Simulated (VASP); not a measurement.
# BeS (Fm-3m) in VASP: G0W0 quasiparticle levels with PBE

Aim: the G0W0 quasiparticle levels of BeS with PBE.

Program: VASP 6.6.1. These are calculated values, not measurements. Logs are shortened: lines on timing, memory, paths and dates and some standing lists are left out, and cuts for length are marked.

## 1. The cell of the first run

It takes space group Fm-3m (No. 225, cubic). The conventional cell has a = 4.635 Å, b = 4.635 Å, c = 4.635 Å, α = 90.00°, β = 90.00°, γ = 90.00°. Be (site symmetry m-3m) has 6 S at 2.32 Å within 3.1 Å. Within 3.1 Å of S (site symmetry m-3m) lie 6 Be at 2.32 Å.

## 2. G0W0 quasiparticle levels, PBE

POSCAR

```
BeS
1.0
    0.0000000000      2.3172972170      2.3172972170
    2.3172972170      0.0000000000      2.3172972170
    2.3172972170      2.3172972170      0.0000000000
Be S
1 1
Direct
    0.0000000000      0.0000000000      0.0000000000
    0.5000000000      0.5000000000      0.5000000000
```

INCAR.step1

```
PREC = Accurate ; ENCUT = 500
EDIFF = 1E-8 ; ISMEAR = 0
SIGMA = 0.01 ; LREAL = False
LASPH = True ; NELM = 60
ALGO = Normal ; LWAVE = True
LCHARG = False ; GGA = PE
```

INCAR.step2

```
PREC = Accurate ; ENCUT = 500
EDIFF = 1E-8 ; ISMEAR = 0
SIGMA = 0.01 ; LREAL = False
LASPH = True ; NELM = 1
ALGO = Exact ; LWAVE = True
LCHARG = False ; GGA = PE
NBANDS = 69 ; LOPTICS = True
ISTART = 1
```

INCAR.step3

```
PREC = Accurate ; ENCUT = 500
EDIFF = 1E-8 ; ISMEAR = 0
SIGMA = 0.01 ; LREAL = False
LASPH = True ; ALGO = EVGW0
LWAVE = False ; LCHARG = False
GGA = PE ; NELMGW = 1
NBANDS = 69 ; ENCUTGW = 100.0
NOMEGA = 48 ; PRECFOCK = Fast
ISTART = 1 ; NBANDSGW = 12
```

KPOINTS

```
regular mesh
0
Gamma
  6 6 6
```

Potentials or basis: VASP PAW PBE potentials, release 64 (Be_GW, S_GW).

The run is started by

```bash
$ cat potpaw_PBE.64/Be_GW/POTCAR potpaw_PBE.64/S_GW/POTCAR > POTCAR
$ cp INCAR.step1 INCAR
$ mpirun -np 1 vasp_std > vasp.out
$ cp INCAR.step2 INCAR
$ mpirun -np 1 vasp_std > vasp.out
$ cp INCAR.step3 INCAR
$ mpirun -np 1 vasp_std > vasp.out
```

OUTCAR:

```text
PREC = Accurate
   ENCUT = 500
   EDIFF = 1E-8
   ISMEAR = 0
   LREAL = False
   LASPH = True
   GGA = PE
   NELMGW = 1
   ENCUTGW = 100.0
   PRECFOCK = Fast
   ISTART = 1

 ion  position               nearest neighbor table
   1  0.000  0.000  0.000-   2 2.32   2 2.32   2 2.32   2 2.32   2 2.32   2 2.32
   2  0.500  0.500  0.500-   1 2.32   1 2.32   1 2.32   1 2.32   1 2.32   1 2.32

  LATTYP: Found a face centered cubic cell.
 ALAT       =     4.6345944340

  Lattice vectors:

 A1 = (   0.0000000000,   2.3172972170,   2.3172972170)
 A2 = (   2.3172972170,   0.0000000000,   2.3172972170)
 A3 = (   2.3172972170,   2.3172972170,   0.0000000000)

Analysis of symmetry for initial positions (statically):
=====================================================================
 Subroutine PRICEL returns:
 Original cell was already a primitive cell.

 Routine SETGRP: Setting up the symmetry group for a
 face centered cubic supercell.

 Subroutine GETGRP returns: Found 48 space group operations
 (whereof 48 operations were pure point group operations)
 out of a pool of 48 trial point group operations.

The static configuration has the point symmetry O_h .

Analysis of symmetry for dynamics (positions and initial velocities):
=====================================================================
 Subroutine PRICEL returns:
 Original cell was already a primitive cell.

 Routine SETGRP: Setting up the symmetry group for a
 face centered cubic supercell.

 Subroutine GETGRP returns: Found 48 space group operations
 (whereof 48 operations were pure point group operations)
 out of a pool of 48 trial point group operations.

The dynamic configuration has the point symmetry O_h .

 Subroutine INISYM returns: Found 48 space group operations
 (whereof 48 operations are pure point group operations),
 and found     1 'primitive' translations

----------------------------------------------------------------------------------------

                                     Primitive cell

  volume of cell :      24.8872

  direct lattice vectors                    reciprocal lattice vectors
     0.000000000  2.317297217  2.317297217    -0.215768610  0.215768610  0.215768610
     2.317297217  0.000000000  2.317297217     0.215768610 -0.215768610  0.215768610
     2.317297217  2.317297217  0.000000000     0.215768610  0.215768610 -0.215768610

  length of vectors
     3.277153152  3.277153152  3.277153152     0.373722196  0.373722196  0.373722196

  position of ions in fractional coordinates (direct lattice)
     0.000000000  0.000000000  0.000000000
     0.500000000  0.500000000  0.500000000

  ion indices of the primitive-cell ions
   primitive index   ion index
                 1           1
                 2           2

----------------------------------------------------------------------------------------

 KPOINTS: regular mesh

Automatic generation of k-mesh.
 Grid dimensions read from file:
 generate k-points for:    6    6    6

 Generating k-lattice:

  Cartesian coordinates                     Fractional coordinates (reciprocal lattice)
    -0.035961435  0.035961435  0.035961435     0.166666667  0.000000000  0.000000000
     0.035961435 -0.035961435  0.035961435     0.000000000  0.166666667  0.000000000
     0.035961435  0.035961435 -0.035961435     0.000000000  0.000000000  0.166666667

  Length of vectors
     0.062287033  0.062287033  0.062287033

  Shift w.r.t. Gamma in fractional coordinates (k-lattice)
     0.000000000  0.000000000  0.000000000

 Subroutine IBZKPT returns following result:
 ===========================================

 Found     16 irreducible k-points:

 Following reciprocal coordinates:
            Coordinates               Weight
  0.000000  0.000000  0.000000      1.000000
  0.166667  0.000000  0.000000      8.000000
  0.333333  0.000000  0.000000      8.000000
  0.500000  0.000000  0.000000      4.000000
  0.166667  0.166667  0.000000      6.000000
  0.333333  0.166667  0.000000     24.000000
[... 8 lines left out ...]
 -0.333333  0.333333  0.166667     24.000000
 -0.333333  0.500000  0.166667     12.000000
   k-points           NKPTS =     16   k-points in BZ     NKDIM =    216   number of bands    NBANDS=     69
   number of dos      NEDOS =    301   number of ions     NIONS =      2
   total plane-waves  NPLWV =  13824
   dimension x,y,z NGX =    24 NGY =   24 NGZ =   24
   dimension x,y,z NGXF=    48 NGYF=   48 NGZF=   48
   ions per type =               1   1
   NGX,Y,Z   is equivalent  to a cutoff of  12.17, 12.17, 12.17 a.u.
   NGXF,Y,Z  is equivalent  to a cutoff of  24.35, 24.35, 24.35 a.u.
 SYSTEM =  unknown system
   PREC   = accura    normal or accurate (medium, high low for compatibility)
   ISTART =      1    job   : 0-new  1-cont  2-samecut
   ICHARG =      0    charge: 1-file 2-atom 10-const
   ISPIN  =      1    spin polarized calculation?
   LNONCOLLINEAR =      F non collinear calculations
   LSORBIT =      F    spin-orbit coupling
   LASPH  =      T    aspherical Exc in radial PAW
   ENCUT  =  500.0 eV  36.75 Ry    6.06 a.u.   5.98  5.98  5.98*2*pi/ulx,y,z
   NELM   =     60;   NELMIN=  2; NELMDL=  0     # of ELM steps
   EDIFF  = 0.1E-07   stopping-criterion for ELM
   LREAL  =      F    real-space projection
   EDIFFG = 0.1E-06   stopping-criterion for IOM
   NSW    =      0    number of steps for IOM
   IBRION =     -1    ionic relax: 0-MD 1-quasi-New 2-CG
   NFREE  =      0    steps in history (QN), initial steepest desc. (CG)
   ISIF   =      0    stress and relaxation
   ISYM   =      3    0-nonsym 1-usesym 2-fastsym
   POTIM  = 0.5000    time-step for ionic-motion
   TEBEG  =    0.0;   TEEND  =   0.0 temperature during run
   PSTRESS=    0.0 pullay stress
   NELECT =       8.0000    total number of electrons
   NUPDOWN=      -1.0000    fix difference up-down
   EMIN   =  10.00;   EMAX   =-10.00  energy-range for DOS
   EFERMI =   0.00;   METHOD = LEGACY
   ISMEAR =     0;   SIGMA  =   0.01  broadening in eV -4-tet -1-fermi 0-gaus
   EFERMI_NEDOS =   21; number of points for ismear=-14 and -15
   IALGO  =     38    algorithm
   IMIX   =      4    mixing-type and parameters
     AMIX     =   0.40;   BMIX     =  1.00
     AMIX_MAG =   1.60;   BMIX_MAG =  1.00
  volume/ion in A,a.u.               =      12.44        83.97
  Fermi-wavevector in a.u.,A,eV,Ry     =   1.121450  2.119232 17.111356  1.257649
  Thomas-Fermi vector in A             =   2.258103
   LORBIT       =      0    0 simple, 1 ext, 2 COOP (PROOUT), +10 PAW based schemes
   GGA     = PE    functional components
   LHFCALC =     T    Hartree Fock is set to
   PRECFOCK=fast      Normal, Fast or Accurate (Low or Medium for compatibility)
   ENCUT4O =  -1.0   cutoff for four orbital integrals eV
   NKREDX  =     1    reduce k-point grid by
   NKREDY  =     1    reduce k-point grid by
   NKREDZ  =     1    reduce k-point grid by
   AEXX    =    1.0000 exact exchange contribution
   HFSCREEN=    0.0000 screening length (either q_TF or 0.3 A-1)
   HFSCREENC=   0.0000 screening length for correlation (either q_TF or 0.3 A-1)
   ENCUTFOCK=  -1.0 apply spherical cutoff to Coloumb kernel
   IVDW    =     0    specifies the selected vdW correction
   LEPSILON=     F    determine dielectric tensor
   LRPA    =     F    only Hartree local field effects (RPA)
   LRPAFORCE           =     F    calculate RPA forces
   ENCUTGW             = 100.0    cutoff for response function in eV
   ENCUTGWSOFT         =  80.0    soft cutoff for Coulomb kernel in GW response function in eV
   ENCUTLF             =  -1.0    cutoff for local field effects
   NELMGW              =     1    number of iterations in solving QP/BSE equation
   NELMHF              =     1    number of iterations in the inner HF iteration
   NKREDLFX            =     1    NKREDLFY  =   1   NKREDLFZ  =   1
 non-spin polarized calculation
 Gauss-broadening in eV      SIGMA  =   0.01
  energy-cutoff  :      500.00
  volume of cell :       24.89
 maximum number of plane-waves:       641
  NGX = 14; NGY = 14; NGZ = 14
   NGX = 11   NGY = 11   NGZ = 11
 maximum number of plane-waves:        64
 NGX is ok and might be reduce to    14

 QP shifts <psi_nk| G(iteration)W_0 |psi_nk>: iteration 1
 for sc-GW calculations column KS-energies equals QP-energies in previous step
 and V_xc(KS)=  KS-energies - (<T + V_ion + V_H > + <T+V_H+V_ion>^1  + <V_x>^1)

 k-point   1 :       0.0000    0.0000    0.0000
  band No.  KS-energies  QP-energies   sigma(KS)   V_xc(KS)     V^pw_x(r,r')   Z            occupation Imag(sigma)

      1      -8.9317      -9.5531     -13.5583     -12.6605     -21.3340       0.6922       2.0000       1.6202
      2       5.8614       5.4148     -14.0719     -13.4927     -15.9374       0.7710       2.0000       0.1067
      3       5.8614       5.4148     -14.0719     -13.4927     -15.9374       0.7710       2.0000       0.1067
      4       5.8614       5.4148     -14.0719     -13.4927     -15.9374       0.7710       2.0000       0.1067
      5      11.4373      11.8966     -11.1209     -11.7176      -6.2628       0.7698       0.0000      -0.1039
      6      14.9105      15.3772     -10.3033     -10.8992      -5.2866       0.7832       0.0000      -0.1376
      7      14.9105      15.3772     -10.3033     -10.8992      -5.2866       0.7832       0.0000      -0.1376
      8      14.9105      15.3772     -10.3033     -10.8992      -5.2866       0.7832       0.0000      -0.1376
      9      15.7423      16.1865      -9.8559     -10.4569      -3.4152       0.7391       0.0000      -0.3541
     10      15.7423      16.1865      -9.8559     -10.4569      -3.4152       0.7391       0.0000      -0.3541
     11      15.7423      16.1865      -9.8559     -10.4569      -3.4152       0.7391       0.0000      -0.3541
     12      18.0853      18.7507     -11.1920     -12.0569      -5.4198       0.7694       0.0000      -0.5025

 k-point   2 :       0.1667    0.0000    0.0000
  band No.  KS-energies  QP-energies   sigma(KS)   V_xc(KS)     V^pw_x(r,r')   Z            occupation Imag(sigma)

      1      -8.5279      -9.1360     -13.6215     -12.7492     -21.2731       0.6971       2.0000       1.5578
      2       3.7247       3.1466     -13.5262     -12.7607     -15.9700       0.7552       2.0000       0.1369
      3       5.7611       5.3099     -14.0525     -13.4674     -15.8964       0.7710       2.0000       0.1063
      4       5.7611       5.3099     -14.0525     -13.4674     -15.8964       0.7710       2.0000       0.1063
      5      11.8116      12.2746     -10.5932     -11.1905      -5.7340       0.7751       0.0000      -0.1028
      6      13.1609      13.6661     -10.1399     -10.8031      -4.8364       0.7618       0.0000      -0.1626
      7      13.1609      13.6661     -10.1399     -10.8031      -4.8364       0.7618       0.0000      -0.1626
      8      14.8253      15.3477     -11.1764     -11.8620      -5.7187       0.7619       0.0000      -0.1940
      9      16.0714      16.5650     -10.3590     -10.9948      -4.9833       0.7763       0.0000      -0.2079
     10      16.0714      16.5650     -10.3590     -10.9948      -4.9833       0.7763       0.0000      -0.2079
     11      16.4836      16.8013      -9.5600      -9.9823      -3.2998       0.7523       0.0000      -0.3765
     12      21.4607      22.0576     -11.0268     -11.8023      -4.1592       0.7697       0.0000      -0.8519
[... 196 lines left out ...]
      1      -5.9300      -6.3671     -14.4060     -13.7995     -21.3781       0.7207       2.0000       1.1736
      2      -0.0235      -0.7589     -12.5561     -11.5438     -16.2863       0.7265       2.0000       0.2917
      3       1.6789       1.0184     -12.9015     -12.0103     -15.9296       0.7411       2.0000       0.1899
      4       3.3351       2.7519     -12.9850     -12.2133     -15.2488       0.7558       2.0000       0.1272
      5      10.6816      11.1012     -11.2600     -11.8063      -6.8866       0.7681       0.0000      -0.0844
      6      11.1406      11.6323      -9.9299     -10.5678      -5.0525       0.7708       0.0000      -0.1040
      7      15.2619      15.8697     -11.2617     -12.0581      -5.7777       0.7631       0.0000      -0.1950
      8      16.3508      16.9086     -11.0775     -11.8075      -5.4470       0.7642       0.0000      -0.2284
      9      18.6114      19.0677     -10.0342     -10.6353      -3.5855       0.7591       0.0000      -0.4928
     10      18.8616      19.3266     -10.2241     -10.8432      -3.3268       0.7512       0.0000      -0.6520
     11      22.9812      23.7360     -11.2772     -12.2922      -4.3019       0.7436       0.0000      -0.6801
     12      26.6350      26.9714     -10.2867     -10.7239      -3.1189       0.7692       0.0000      -1.1357

 k-point  16 :      -0.3333    0.5000    0.1667
  band No.  KS-energies  QP-energies   sigma(KS)   V_xc(KS)     V^pw_x(r,r')   Z            occupation Imag(sigma)

      1      -5.6079      -6.0209     -14.5701     -13.9964     -21.4679       0.7200       2.0000       1.1262
      2       0.0059      -0.7050     -12.5361     -11.5573     -16.2280       0.7263       2.0000       0.2850
      3       1.6679       0.9928     -12.8293     -11.9187     -15.8383       0.7415       2.0000       0.1860
      4       2.3756       1.7320     -12.8039     -11.9421     -15.4387       0.7468       2.0000       0.1558
      5       9.2766       9.6504     -10.7363     -11.2180      -6.5594       0.7761       0.0000      -0.0678
      6      13.0478      13.4318     -10.2842     -10.7731      -5.5028       0.7856       0.0000      -0.1042
      7      13.7700      14.3290     -10.7496     -11.4908      -5.1965       0.7542       0.0000      -0.2019
      8      17.6846      18.3318     -11.4296     -12.2867      -5.3845       0.7551       0.0000      -0.3120
      9      18.5486      19.1167     -10.6059     -11.3723      -3.6896       0.7412       0.0000      -0.5842
     10      20.7031      21.2584     -10.1404     -10.8690      -3.1805       0.7621       0.0000      -0.7546
     11      23.7281      24.5511     -11.9298     -13.0491      -4.7923       0.7353       0.0000      -0.6883
     12      24.7008      25.4748     -11.6475     -12.6641      -4.3191       0.7613       0.0000      -1.1595
```

It took 94 s on 1 thread of Intel Xeon 6975P-C (Granite Rapids), shared host; peak memory 0.36 GiB.

Results:

* Quasiparticle gap: 1.64 eV
* Least direct quasiparticle gap: 5.01 eV
* Band gap of the starting levels on the mesh: 0.97 eV
* Least direct gap of the starting levels on the mesh: 4.14 eV

Caveat: the k points lie up to 0.39 Å⁻¹ apart; bands, screening cutoff and mesh are small and nothing is extrapolated, so the quasiparticle values aren't converged.
